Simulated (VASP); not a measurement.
# CsCl (Fm-3m) in VASP: single point with LDA

Aim: the single point of CsCl with LDA.

Everything below comes from runs of VASP 6.6.1. Logs are shortened: lines on timing, memory, paths and dates and some standing lists are left out, and cuts for length are marked.

**1. The cell of the first run**

The structure is cubic, space group Fm-3m (No. 225). The conventional cell has a = 7.020 Å, b = 7.020 Å, c = 7.020 Å, α = 90.00°, β = 90.00°, γ = 90.00°. Cs (site symmetry m-3m) has 6 Cl at 3.51 Å within 4.6 Å. Within 4.6 Å of Cl (site symmetry m-3m) lie 6 Cs at 3.51 Å.

**2. Single point, LDA**

Contents of INCAR:

```
ALGO = Normal ; EDIFF = 1E-7
ENCUT = 520 ; ISIF = 2
ISMEAR = 0 ; LASPH = True
LCHARG = True ; LELF = True
LREAL = False ; LVHAR = True
LWAVE = False ; NBANDS = 15
NELM = 60 ; PREC = Accurate
SIGMA = 0.05
```

Contents of KPOINTS:

```
k-points
0
Gamma
  6 6 6
```

Contents of POSCAR:

```
CsCl
1.0
    0.0000000000      3.5100000000      3.5100000000
    3.5100000000      0.0000000000      3.5100000000
    3.5100000000      3.5100000000      0.0000000000
Cs Cl
1 1
Direct
    0.0000000000      0.0000000000      0.0000000000
    0.5000000000      0.5000000000      0.5000000000
```

Potentials or basis: VASP PAW LDA potentials, release 64 (Cs_sv, Cl).

Started as:

```
$ cat potpaw_LDA.64/Cs_sv/POTCAR potpaw_LDA.64/Cl/POTCAR > POTCAR
$ mpirun -np 1 vasp_std > vasp.out
```

OUTCAR:

```text
EDIFF = 1E-7
   ENCUT = 520
   ISIF = 2
   ISMEAR = 0
   LASPH = True
   LREAL = False
   NELM = 60
   PREC = Accurate

 ion  position               nearest neighbor table
   1  0.000  0.000  0.000-
   2  0.500  0.500  0.500-

  LATTYP: Found a face centered cubic cell.
 ALAT       =     7.0200000000

  Lattice vectors:

 A1 = (   0.0000000000,   3.5100000000,   3.5100000000)
 A2 = (   3.5100000000,   0.0000000000,   3.5100000000)
 A3 = (   3.5100000000,   3.5100000000,   0.0000000000)

Analysis of symmetry for initial positions (statically):
=====================================================================
 Subroutine PRICEL returns:
 Original cell was already a primitive cell.

 Routine SETGRP: Setting up the symmetry group for a
 face centered cubic supercell.

 Subroutine GETGRP returns: Found 48 space group operations
 (whereof 48 operations were pure point group operations)
 out of a pool of 48 trial point group operations.

The static configuration has the point symmetry O_h .

Analysis of symmetry for dynamics (positions and initial velocities):
=====================================================================
 Subroutine PRICEL returns:
 Original cell was already a primitive cell.

 Routine SETGRP: Setting up the symmetry group for a
 face centered cubic supercell.

 Subroutine GETGRP returns: Found 48 space group operations
 (whereof 48 operations were pure point group operations)
 out of a pool of 48 trial point group operations.

The dynamic configuration has the point symmetry O_h .

 Subroutine INISYM returns: Found 48 space group operations
 (whereof 48 operations are pure point group operations),
 and found     1 'primitive' translations

----------------------------------------------------------------------------------------

                                     Primitive cell

  volume of cell :      86.4871

  direct lattice vectors                    reciprocal lattice vectors
     0.000000000  3.510000000  3.510000000    -0.142450142  0.142450142  0.142450142
     3.510000000  0.000000000  3.510000000     0.142450142 -0.142450142  0.142450142
     3.510000000  3.510000000  0.000000000     0.142450142  0.142450142 -0.142450142

  length of vectors
     4.963889604  4.963889604  4.963889604     0.246730884  0.246730884  0.246730884

  position of ions in fractional coordinates (direct lattice)
     0.000000000  0.000000000  0.000000000
     0.500000000  0.500000000  0.500000000

  ion indices of the primitive-cell ions
   primitive index   ion index
                 1           1
                 2           2

----------------------------------------------------------------------------------------

 KPOINTS: k-points

Automatic generation of k-mesh.
 Grid dimensions read from file:
 generate k-points for:    6    6    6

 Generating k-lattice:

  Cartesian coordinates                     Fractional coordinates (reciprocal lattice)
    -0.023741690  0.023741690  0.023741690     0.166666667  0.000000000  0.000000000
     0.023741690 -0.023741690  0.023741690     0.000000000  0.166666667  0.000000000
     0.023741690  0.023741690 -0.023741690     0.000000000  0.000000000  0.166666667

  Length of vectors
     0.041121814  0.041121814  0.041121814

  Shift w.r.t. Gamma in fractional coordinates (k-lattice)
     0.000000000  0.000000000  0.000000000

 Subroutine IBZKPT returns following result:
 ===========================================

 Found     16 irreducible k-points:

 Following reciprocal coordinates:
            Coordinates               Weight
  0.000000  0.000000  0.000000      1.000000
  0.166667  0.000000  0.000000      8.000000
  0.333333  0.000000  0.000000      8.000000
  0.500000  0.000000  0.000000      4.000000
  0.166667  0.166667  0.000000      6.000000
  0.333333  0.166667  0.000000     24.000000
[... 8 lines left out ...]
 -0.333333  0.333333  0.166667     24.000000
 -0.333333  0.500000  0.166667     12.000000
   k-points           NKPTS =     16   k-points in BZ     NKDIM =     16   number of bands    NBANDS=     15
   number of dos      NEDOS =    301   number of ions     NIONS =      2
   total plane-waves  NPLWV =  64000
   dimension x,y,z NGX =    40 NGY =   40 NGZ =   40
   dimension x,y,z NGXF=    80 NGYF=   80 NGZF=   80
   ions per type =               1   1
   NGX,Y,Z   is equivalent  to a cutoff of  13.40, 13.40, 13.40 a.u.
   NGXF,Y,Z  is equivalent  to a cutoff of  26.79, 26.79, 26.79 a.u.
 SYSTEM =  unknown system
   PREC   = accura    normal or accurate (medium, high low for compatibility)
   ISTART =      0    job   : 0-new  1-cont  2-samecut
   ICHARG =      2    charge: 1-file 2-atom 10-const
   ISPIN  =      1    spin polarized calculation?
   LNONCOLLINEAR =      F non collinear calculations
   LSORBIT =      F    spin-orbit coupling
   LASPH  =      T    aspherical Exc in radial PAW
   ENCUT  =  520.0 eV  38.22 Ry    6.18 a.u.   9.23  9.23  9.23*2*pi/ulx,y,z
   NELM   =     60;   NELMIN=  2; NELMDL= -5     # of ELM steps
   EDIFF  = 0.1E-06   stopping-criterion for ELM
   LREAL  =      F    real-space projection
   EDIFFG = 0.1E-05   stopping-criterion for IOM
   NSW    =      0    number of steps for IOM
   IBRION =     -1    ionic relax: 0-MD 1-quasi-New 2-CG
   NFREE  =      0    steps in history (QN), initial steepest desc. (CG)
   ISIF   =      2    stress and relaxation
   ISYM   =      2    0-nonsym 1-usesym 2-fastsym
   POTIM  = 0.5000    time-step for ionic-motion
   TEBEG  =    0.0;   TEEND  =   0.0 temperature during run
   PSTRESS=    0.0 pullay stress
   NELECT =      16.0000    total number of electrons
   NUPDOWN=      -1.0000    fix difference up-down
   EMIN   =  10.00;   EMAX   =-10.00  energy-range for DOS
   EFERMI =   0.00;   METHOD = LEGACY
   ISMEAR =     0;   SIGMA  =   0.05  broadening in eV -4-tet -1-fermi 0-gaus
   EFERMI_NEDOS =   21; number of points for ismear=-14 and -15
   IALGO  =     38    algorithm
   IMIX   =      4    mixing-type and parameters
     AMIX     =   0.40;   BMIX     =  1.00
     AMIX_MAG =   1.60;   BMIX_MAG =  1.00
  volume/ion in A,a.u.               =      43.24       291.82
  Fermi-wavevector in a.u.,A,eV,Ry     =   0.932820  1.762774 11.839145  0.870153
  Thomas-Fermi vector in A             =   2.059457
   LORBIT       =      0    0 simple, 1 ext, 2 COOP (PROOUT), +10 PAW based schemes
   GGA     = CA    functional components
   LHFCALC =     F    Hartree Fock is set to
   AEXX    =    0.0000 exact exchange contribution
   IVDW    =     0    specifies the selected vdW correction
   LEPSILON=     F    determine dielectric tensor
   LRPA    =     F    only Hartree local field effects (RPA)
 non-spin polarized calculation
 Gauss-broadening in eV      SIGMA  =   0.05
  energy-cutoff  :      520.00
  volume of cell :       86.49
 maximum number of plane-waves:      2357
 NGX is ok and might be reduce to    40
   NGX = 19   NGY = 19   NGZ = 19

 number of electron      15.9999998 magnetization

 Free energy of the ion-electron system (eV)
  ---------------------------------------------------
  ext. energy  EPLUGINS =         0.00000000
  ---------------------------------------------------
  free energy    TOTEN  =        -7.19688606 eV

  energy without entropy =       -7.19688606  energy(sigma->0) =       -7.19688606

 E-fermi :  -1.4739     XC(G=0):  -7.6145

 val. band max:       -1.7796362736   @ k =   0.5000   0.5000   0.0000
 cond. band min:       2.6975974326   @ k =   0.0000   0.0000   0.0000
 fundamental gap:      4.4772337061
 Fermi energy:        -1.4738889139

 k-point     1 :       0.0000    0.0000    0.0000
  band No.  band energies     occupation
      1     -20.6865      2.00000
      2     -13.5566      2.00000
      3      -7.4014      2.00000
      4      -7.4014      2.00000
      5      -7.4014      2.00000
      6      -1.7967      2.00000
      7      -1.7967      2.00000
      8      -1.7967      2.00000
      9       2.6976      0.00000
     10       5.0102      0.00000
     11       5.0102      0.00000
     12       5.0102      0.00000
     13       5.9710      0.00000
     14       5.9710      0.00000
     15       8.5455      0.00000

 k-point     2 :       0.1667    0.0000    0.0000
  band No.  band energies     occupation
      1     -20.6780      2.00000
      2     -13.5715      2.00000
      3      -7.4325      2.00000
      4      -7.4049      2.00000
      5      -7.4049      2.00000
      6      -1.9990      2.00000
      7      -1.8930      2.00000
      8      -1.8930      2.00000
      9       3.2815      0.00000
     10       4.8701      0.00000
     11       5.3162      0.00000
     12       5.3162      0.00000
     13       6.3610      0.00000
     14       6.3610      0.00000
     15       9.4930      0.00000

 k-point     3 :       0.3333    0.0000    0.0000
  band No.  band energies     occupation
      1     -20.6609      2.00000
      2     -13.6012      2.00000
      3      -7.4944      2.00000
      4      -7.4118      2.00000
      5      -7.4118      2.00000
      6      -2.3303      2.00000
      7      -2.0733      2.00000
      8      -2.0733      2.00000
      9       4.4820      0.00000
     10       4.9955      0.00000
     11       6.1219      0.00000
     12       6.1219      0.00000
     13       7.3613      0.00000
     14       7.3613      0.00000
     15       9.9100      0.00000
[... 199 lines left out ...]
 k-point    15 :      -0.3333    0.3333    0.1667
  band No.  band energies     occupation
      1     -20.6454      2.00000
      2     -13.5880      2.00000
      3      -7.6581      2.00000
      4      -7.6396      2.00000
      5      -7.4338      2.00000
      6      -2.2330      2.00000
      7      -1.9304      2.00000
      8      -1.8987      2.00000
      9       4.8332      0.00000
     10       4.9453      0.00000
     11       6.2470      0.00000
     12       7.2129      0.00000
     13       7.7475      0.00000
     14       8.1692      0.00000
     15       9.0129      0.00000

 k-point    16 :      -0.3333    0.5000    0.1667
  band No.  band energies     occupation
      1     -20.6433      2.00000
      2     -13.5738      2.00000
      3      -7.7735      2.00000
      4      -7.6419      2.00000
      5      -7.4685      2.00000
      6      -2.0974      2.00000
      7      -1.8106      2.00000
      8      -1.8032      2.00000
      9       4.0689      0.00000
     10       5.6590      0.00000
     11       5.8294      0.00000
     12       7.2984      0.00000
     13       7.6722      0.00000
     14       8.3551      0.00000
     15       9.1454      0.00000

------------------------ aborting loop because EDIFF is reached ----------------------------------------

  FORCE on cell =-STRESS in cart. coord.  units (eV):
  Direction    XX          YY          ZZ          XY          YZ          ZX
  --------------------------------------------------------------------------------------
  -------------------------------------------------------------------------------------
  Total       -0.9201153     -0.9201153     -0.9201153     -0.0000000      0.0000000     -0.0000000
  in kB      -17.0451759    -17.0451759    -17.0451759     -0.0000000      0.0000000     -0.0000000
  external PRESSURE =     -17.0451759 kB  Pullay stress =       0.0000000 kB

 VOLUME and BASIS-vectors are now :
 -----------------------------------------------------------------------------
  energy-cutoff  :      520.00
  volume of cell :       86.49
      direct lattice vectors                 reciprocal lattice vectors
     0.000000000  3.510000000  3.510000000    -0.142450142  0.142450142  0.142450142
     3.510000000  0.000000000  3.510000000     0.142450142 -0.142450142  0.142450142
     3.510000000  3.510000000  0.000000000     0.142450142  0.142450142 -0.142450142

 POSITION                                       TOTAL-FORCE (eV/Angst)
 -----------------------------------------------------------------------------------
      0.00000      0.00000      0.00000        -0.000000      0.000000     -0.000000
      3.51000      3.51000      3.51000         0.000000      0.000000      0.000000
 -----------------------------------------------------------------------------------
    total drift:                                0.000000     -0.000000      0.000000

  FREE ENERGIE OF THE ION-ELECTRON SYSTEM (eV)
  ---------------------------------------------------
  free  energy   TOTEN  =        -7.1968860596 eV

  energy  without entropy=       -7.1968860596  energy(sigma->0) =       -7.19688606
```

Run time: 15 s. Hardware: 1 thread of AMD EPYC 9R45 (Zen 5), shared host; peak memory 0.16 GiB.

What came out:

* Free energy: -7.1969 eV
* Pressure: -1.7 GPa
* Band gap on the k mesh: 4.48 eV, indirect (least direct gap 4.49 eV)

Caveat: spin-orbit coupling is left out, which moves the levels of the heavy elements. A k mesh can miss the band edges.
